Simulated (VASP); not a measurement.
# InAs in VASP: single point with PBEsol+D3(BJ)

Aim: the single point of InAs with PBEsol+D3(BJ).

All numbers are computed with VASP 6.6.1; they aren't measurements. Logs are shortened: lines on timing, memory, paths and dates and some standing lists are left out, and cuts for length are marked.

## 1. The cell of the first run

The cell holds a slab with vacuum, 24 atoms: a = 6.975 Å, b = 7.366 Å, c = 24.632 Å, α = 90.00°, β = 90.00°, γ = 90.00°.

## 2. Single point, PBEsol+D3(BJ)

INCAR

```
  ALGO = Normal
  DIPOL = 0.5 0.5 0.500
  EDIFF = 1E-6
  ENCUT = 400
  GGA = PS
  GGA_COMPAT = False
  IDIPOL = 3
  ISIF = 2
  ISMEAR = 0
  IVDW = 12
  LASPH = True
  LCHARG = True
  LDIPOL = True
  LELF = True
  LREAL = False
  LVACPOTAV = True
  LVHAR = True
  LWAVE = False
  NBANDS = 126
  NELM = 120
  NELMDL = -8
  PREC = Accurate
  SIGMA = 0.03
```

KPOINTS

```
k-points
0
Gamma
  3 3 1
```

POSCAR

```
InAs
1.0
    6.9754296682      0.0000000000      0.0000000000
    0.0000000000      7.3661108645      0.0000000000
    0.0000000000      0.0000000000     24.6320651638
In As
12 12
Direct
   -0.0363943766      0.6135160374      0.3047049167
    0.4636056234      0.3864839626      0.3047049167
    0.0101070094      0.1723301150      0.3661038489
    0.5101070094      0.8276698850      0.3661038489
    0.0094695541      0.6685258971      0.4589855974
    0.5094695541      0.3314741029      0.4589855974
    0.0094727221      0.1685306907      0.5410153532
    0.5094727221      0.8314693093      0.5410153532
    0.0101165247      0.6723409404      0.6338956313
    0.5101165247      0.3276590596      0.6338956313
   -0.0363762436      0.1135242748      0.6952946398
    0.4636237564      0.8864757252      0.6952946398
    0.6189810583      0.6868923637      0.2730665571
    0.1189810583      0.3131076363      0.2730665571
    0.6330047339      0.1642960986      0.3714429060
    0.1330047339      0.8357039014      0.3714429060
    0.6338029519      0.6665632438      0.4547146340
    0.1338029519      0.3334367562      0.4547146340
    0.6338059756      0.1665588791      0.5452852174
    0.1338059756      0.8334411209      0.5452852174
    0.6330139620      0.6642867149      0.6285580630
    0.1330139620      0.3357132851      0.6285580630
    0.6189961283      0.1868841186      0.7269326352
    0.1189961283      0.8131158814      0.7269326352
```

Potentials or basis: VASP PAW PBE potentials, release 64 (In_d, As).

On the command line:

```
$ cat potpaw_PBE.64/In_d/POTCAR potpaw_PBE.64/As/POTCAR > POTCAR
$ mpirun -np 1 vasp_std > vasp.out
```

OUTCAR:

```text
EDIFF = 1E-6
   ENCUT = 400
   GGA = PS
   ISIF = 2
   ISMEAR = 0
   IVDW = 12
   LASPH = True
   LREAL = False
   NELM = 120
   NELMDL = -8
   PREC = Accurate
 IVDW          = 12

 ion  position               nearest neighbor table
   1  0.964  0.614  0.305-  13 2.58  14 2.58  16 2.60   3 3.60   5 3.84   4 3.84   2 3.87   2 3.87

   2  0.464  0.386  0.305-  14 2.58  13 2.58  15 2.60   4 3.60   6 3.84   3 3.84   1 3.87   1 3.87

   3  0.010  0.172  0.366-  16 2.63  14 2.63  18 2.63  15 2.63   1 3.60   2 3.84
   4  0.510  0.828  0.366-  15 2.63  13 2.63  17 2.63  16 2.63   2 3.60   1 3.84
   5  0.009  0.669  0.459-  20 2.60  18 2.62  17 2.62  16 2.63   1 3.84
   6  0.509  0.331  0.459-  19 2.60  17 2.62  18 2.62  15 2.63   2 3.84
   7  0.009  0.169  0.541-  18 2.60  20 2.62  19 2.62  22 2.63  11 3.84
   8  0.509  0.831  0.541-  17 2.60  19 2.62  20 2.62  21 2.63  12 3.84
   9  0.010  0.672  0.634-  22 2.63  24 2.63  20 2.63  21 2.63  11 3.60  12 3.84
  10  0.510  0.328  0.634-  21 2.63  23 2.63  19 2.63  22 2.63  12 3.60  11 3.84
  11  0.964  0.114  0.695-  23 2.58  24 2.58  22 2.60   9 3.60   7 3.84  10 3.84  12 3.87  12 3.87

  12  0.464  0.886  0.695-  24 2.58  23 2.58  21 2.60  10 3.60   8 3.84   9 3.84  11 3.87  11 3.87

  13  0.619  0.687  0.273-   1 2.58   2 2.58   4 2.63
  14  0.119  0.313  0.273-   2 2.58   1 2.58   3 2.63
  15  0.633  0.164  0.371-   2 2.60   4 2.63   6 2.63   3 2.63
  16  0.133  0.836  0.371-   1 2.60   3 2.63   5 2.63   4 2.63
  17  0.634  0.667  0.455-   8 2.60   6 2.62   5 2.62   4 2.63
  18  0.134  0.333  0.455-   7 2.60   5 2.62   6 2.62   3 2.63
  19  0.634  0.167  0.545-   6 2.60   8 2.62   7 2.62  10 2.63
  20  0.134  0.833  0.545-   5 2.60   7 2.62   8 2.62   9 2.63
  21  0.633  0.664  0.629-  12 2.60  10 2.63   8 2.63   9 2.63
  22  0.133  0.336  0.629-  11 2.60   9 2.63   7 2.63  10 2.63
  23  0.619  0.187  0.727-  11 2.58  12 2.58  10 2.63
  24  0.119  0.813  0.727-  12 2.58  11 2.58   9 2.63

  LATTYP: Found a simple orthorhombic cell.
 ALAT       =     6.9754296682
 B/A-ratio  =     1.0560081909
 C/A-ratio  =     3.5312613467

  Lattice vectors:

 A1 = (   6.9754296682,   0.0000000000,   0.0000000000)
 A2 = (   0.0000000000,   7.3661108645,   0.0000000000)
 A3 = (   0.0000000000,   0.0000000000,  24.6320651638)

Analysis of symmetry for initial positions (statically):
=====================================================================
 Subroutine PRICEL returns:
 Original cell was already a primitive cell.

 Routine SETGRP: Setting up the symmetry group for a
 simple orthorhombic supercell.

 Subroutine GETGRP returns: Found  2 space group operations
 (whereof  1 operations were pure point group operations)
 out of a pool of  8 trial point group operations.

The static configuration has the point symmetry C_1 .
 The point group associated with its full space group is C_1h.

Analysis of symmetry for dynamics (positions and initial velocities):
=====================================================================
 Subroutine PRICEL returns:
 Original cell was already a primitive cell.

 Routine SETGRP: Setting up the symmetry group for a
 simple orthorhombic supercell.

 Subroutine GETGRP returns: Found  2 space group operations
 (whereof  1 operations were pure point group operations)
 out of a pool of  8 trial point group operations.

The dynamic configuration has the point symmetry C_1 .
 The point group associated with its full space group is C_1h.

 Subroutine INISYM returns: Found  2 space group operations
 (whereof  1 operations are pure point group operations),
 and found     1 'primitive' translations

----------------------------------------------------------------------------------------

                                     Primitive cell

  volume of cell :    1265.6396

  direct lattice vectors                    reciprocal lattice vectors
     6.975429668  0.000000000  0.000000000     0.143360344  0.000000000  0.000000000
     0.000000000  7.366110865  0.000000000     0.000000000  0.135756849  0.000000000
     0.000000000  0.000000000 24.632065164     0.000000000  0.000000000  0.040597489

  length of vectors
     6.975429668  7.366110865 24.632065164     0.143360344  0.135756849  0.040597489

  position of ions in fractional coordinates (direct lattice)
     0.963605623  0.613516037  0.304704917
     0.463605623  0.386483963  0.304704917
     0.010107009  0.172330115  0.366103849
     0.510107009  0.827669885  0.366103849
     0.009469554  0.668525897  0.458985597
     0.509469554  0.331474103  0.458985597
[... 16 lines left out ...]
     0.618996128  0.186884119  0.726932635
     0.118996128  0.813115881  0.726932635

  ion indices of the primitive-cell ions
   primitive index   ion index
                 1           1
                 2           2
                 3           3
                 4           4
                 5           5
                 6           6
[... 16 lines left out ...]
                23          23
                24          24

----------------------------------------------------------------------------------------

 KPOINTS: k-points

Automatic generation of k-mesh.
 Grid dimensions read from file:
 generate k-points for:    3    3    1

 Generating k-lattice:

  Cartesian coordinates                     Fractional coordinates (reciprocal lattice)
     0.047786781  0.000000000  0.000000000     0.333333333  0.000000000  0.000000000
     0.000000000  0.045252283  0.000000000     0.000000000  0.333333333  0.000000000
     0.000000000  0.000000000  0.040597489     0.000000000  0.000000000  1.000000000

  Length of vectors
     0.047786781  0.045252283  0.040597489

  Shift w.r.t. Gamma in fractional coordinates (k-lattice)
     0.000000000  0.000000000  0.000000000

 Subroutine IBZKPT returns following result:
 ===========================================

 Found      4 irreducible k-points:

 Following reciprocal coordinates:
            Coordinates               Weight
  0.000000  0.000000  0.000000      1.000000
  0.333333  0.000000  0.000000      2.000000
  0.000000  0.333333  0.000000      2.000000
  0.333333  0.333333  0.000000      4.000000
   k-points           NKPTS =      4   k-points in BZ     NKDIM =      4   number of bands    NBANDS=    126
   number of dos      NEDOS =    301   number of ions     NIONS =     24
   total plane-waves  NPLWV = 373248
   dimension x,y,z NGX =    48 NGY =   48 NGZ =  162
   dimension x,y,z NGXF=    96 NGYF=   96 NGZF=  324
   ions per type =              12  12
   NGX,Y,Z   is equivalent  to a cutoff of  11.44, 10.83, 10.93 a.u.
   NGXF,Y,Z  is equivalent  to a cutoff of  22.88, 21.67, 21.87 a.u.
 SYSTEM =  unknown system
   PREC   = accura    normal or accurate (medium, high low for compatibility)
   ISTART =      0    job   : 0-new  1-cont  2-samecut
   ICHARG =      2    charge: 1-file 2-atom 10-const
   ISPIN  =      1    spin polarized calculation?
   LNONCOLLINEAR =      F non collinear calculations
   LSORBIT =      F    spin-orbit coupling
   LASPH  =      T    aspherical Exc in radial PAW
   ENCUT  =  400.0 eV  29.40 Ry    5.42 a.u.  11.38 12.01 40.17*2*pi/ulx,y,z
   NELM   =    120;   NELMIN=  2; NELMDL= -8     # of ELM steps
   EDIFF  = 0.1E-05   stopping-criterion for ELM
   LREAL  =      F    real-space projection
   EDIFFG = 0.1E-04   stopping-criterion for IOM
   NSW    =      0    number of steps for IOM
   IBRION =     -1    ionic relax: 0-MD 1-quasi-New 2-CG
   NFREE  =      0    steps in history (QN), initial steepest desc. (CG)
   ISIF   =      2    stress and relaxation
   ISYM   =      2    0-nonsym 1-usesym 2-fastsym
   POTIM  = 0.5000    time-step for ionic-motion
   TEBEG  =    0.0;   TEEND  =   0.0 temperature during run
   PSTRESS=    0.0 pullay stress
   NELECT =     216.0000    total number of electrons
   NUPDOWN=      -1.0000    fix difference up-down
   EMIN   =  10.00;   EMAX   =-10.00  energy-range for DOS
   EFERMI =   0.00;   METHOD = LEGACY
   ISMEAR =     0;   SIGMA  =   0.03  broadening in eV -4-tet -1-fermi 0-gaus
   EFERMI_NEDOS =   21; number of points for ismear=-14 and -15
   IALGO  =     38    algorithm
   IMIX   =      4    mixing-type and parameters
     AMIX     =   0.40;   BMIX     =  1.00
     AMIX_MAG =   1.60;   BMIX_MAG =  1.00
  volume/ion in A,a.u.               =      52.73       355.87
  Fermi-wavevector in a.u.,A,eV,Ry     =   0.908077  1.716017 11.219419  0.824604
  Thomas-Fermi vector in A             =   2.031961
   LORBIT       =      0    0 simple, 1 ext, 2 COOP (PROOUT), +10 PAW based schemes
   GGA     = PS    functional components
   LHFCALC =     F    Hartree Fock is set to
   AEXX    =    0.0000 exact exchange contribution
   IVDW    =    12    specifies the selected vdW correction
   LEPSILON=     F    determine dielectric tensor
   LRPA    =     F    only Hartree local field effects (RPA)
 non-spin polarized calculation
 Gauss-broadening in eV      SIGMA  =   0.03
  energy-cutoff  :      400.00
  volume of cell :     1265.64
 maximum number of plane-waves:     23018
 NGX is ok and might be reduce to    48
   NGX = 23   NGY = 25   NGZ = 81

 number of electron     215.9999928 magnetization

 dipolmoment           0.000000      0.000000      0.000026 electrons x Angstroem

 Free energy of the ion-electron system (eV)
  ---------------------------------------------------
  ext. energy  EPLUGINS =         0.00000000
  ---------------------------------------------------
  free energy    TOTEN  =       -98.46847597 eV

  energy without entropy =      -98.46847597  energy(sigma->0) =      -98.46847597

 E-fermi :   0.0331     XC(G=0):  -5.3493

 val. band max:       -0.1412412739   @ k =   0.0000   0.0000   0.0000
 cond. band min:       0.6464401608   @ k =   0.0000   0.0000   0.0000
 fundamental gap:      0.7876814347
 Fermi energy:         0.0331084204

 k-point     1 :       0.0000    0.0000    0.0000
  band No.  band energies     occupation
      1     -14.5418      2.00000
      2     -14.5406      2.00000
      3     -14.5083      2.00000
      4     -14.5073      2.00000
      5     -14.4853      2.00000
      6     -14.4689      2.00000
[... 112 lines left out ...]
    119       2.9276      0.00000
    120       3.0125      0.00000

 k-point     2 :       0.3333    0.0000    0.0000
  band No.  band energies     occupation
      1     -14.5376      2.00000
      2     -14.5366      2.00000
      3     -14.5216      2.00000
      4     -14.5212      2.00000
      5     -14.4749      2.00000
      6     -14.4659      2.00000
[... 112 lines left out ...]
    119       2.5990      0.00000
    120       2.6870      0.00000

 k-point     3 :       0.0000    0.3333    0.0000
  band No.  band energies     occupation
      1     -14.5526      2.00000
      2     -14.5521      2.00000
      3     -14.5083      2.00000
      4     -14.5071      2.00000
      5     -14.4836      2.00000
      6     -14.4809      2.00000
[... 112 lines left out ...]
    119       2.5602      0.00000
    120       2.8009      0.00000

 k-point     4 :       0.3333    0.3333    0.0000
  band No.  band energies     occupation
      1     -14.5457      2.00000
      2     -14.5451      2.00000
      3     -14.5261      2.00000
      4     -14.5258      2.00000
      5     -14.4729      2.00000
      6     -14.4726      2.00000
[... 112 lines left out ...]
    119       2.5597      0.00000
    120       2.6354      0.00000
 [bands above 120 left out]

------------------------ aborting loop because EDIFF is reached ----------------------------------------

 Edisp (eV)   -6.01471

 E8    (eV) :    -4.2031

  FORCE on cell =-STRESS in cart. coord.  units (eV):
  Direction    XX          YY          ZZ          XY          YZ          ZX
  --------------------------------------------------------------------------------------
  -------------------------------------------------------------------------------------
  Total      -2.20401    -2.90236     0.40196     0.00000     0.00000    -0.00153
  in kB      -2.79006    -3.67411     0.50884     0.00000     0.00000    -0.00194
  external pressure =       -1.99 kB  Pullay stress =        0.00 kB

 VOLUME and BASIS-vectors are now :
 -----------------------------------------------------------------------------
  energy-cutoff  :      400.00
  volume of cell :     1265.64
      direct lattice vectors                 reciprocal lattice vectors
     6.975429668  0.000000000  0.000000000     0.143360344  0.000000000  0.000000000
     0.000000000  7.366110865  0.000000000     0.000000000  0.135756849  0.000000000
     0.000000000  0.000000000 24.632065164     0.000000000  0.000000000  0.040597489

 POSITION                                       TOTAL-FORCE (eV/Angst)
 -----------------------------------------------------------------------------------
      6.72156      4.51923      7.50551        -0.006602     -0.000706     -0.010150
      3.23385      2.84688      7.50551        -0.006602      0.000706     -0.010150
      0.07050      1.26940      9.01789         0.017217      0.006493     -0.016233
      3.55822      6.09671      9.01789         0.017217     -0.006493     -0.016233
      0.06605      4.92444     11.30576        -0.000110     -0.002571      0.006659
      3.55377      2.44167     11.30576        -0.000110      0.002571      0.006659
[... 16 lines left out ...]
      4.31776      1.37661     17.90585         0.006722      0.028433      0.008284
      0.83005      5.98950     17.90585         0.006722     -0.028433      0.008284
 -----------------------------------------------------------------------------------
    total drift:                               -0.000833     -0.000000     -0.000017

  FREE ENERGIE OF THE ION-ELECTRON SYSTEM (eV)
  ---------------------------------------------------
  free  energy   TOTEN  =      -104.4831820825 eV

  energy  without entropy=     -104.4831820825  energy(sigma->0) =     -104.48318208

 vacuum level on the upper side and lower side of the slab         4.823         4.822
```

It took 41 min on 1 thread of AMD EPYC 7R13, shared host; peak memory 0.86 GiB.

Results:

* Free energy: -104.4832 eV
* Largest force: 0.030 eV/Å
* Band gap on the k mesh: 0.79 eV
* Dispersion energy per atom: -0.251 eV

Forces in eV/Å, atoms in the order of the input:
```
In  -0.007 -0.001 -0.010
In  -0.007  0.001 -0.010
In   0.017  0.006 -0.016
In   0.017 -0.006 -0.016
In   0.000 -0.003  0.007
In   0.000  0.003  0.007
In   0.000 -0.003 -0.006
In   0.000  0.003 -0.006
In   0.017  0.006  0.016
In   0.017 -0.006  0.016
In  -0.007 -0.001  0.010
In  -0.007  0.001  0.010
As   0.007  0.028 -0.008
As   0.007 -0.028 -0.008
As  -0.012 -0.007 -0.009
As  -0.012  0.007 -0.009
As  -0.005 -0.004 -0.002
As  -0.005  0.004 -0.002
As  -0.005 -0.004  0.002
As  -0.005  0.004  0.002
As  -0.012 -0.007  0.008
As  -0.012  0.007  0.008
As   0.007  0.028  0.008
As   0.007 -0.028  0.008
```

Levels at points of the mesh, in eV from the valence-band top:
```
           k point  band 106  band 107  band 108  band 109  band 110  band 111
(0.00, 0.00, 0.00)     -0.20     -0.01      0.00      0.79      1.38      1.67
```

Caveat: semilocal functionals underestimate gaps, and a narrow one can read as zero; the PAW data sets were made with another functional, which shifts forces and pressure a little; spin-orbit coupling is left out, which moves the levels of the heavy elements.
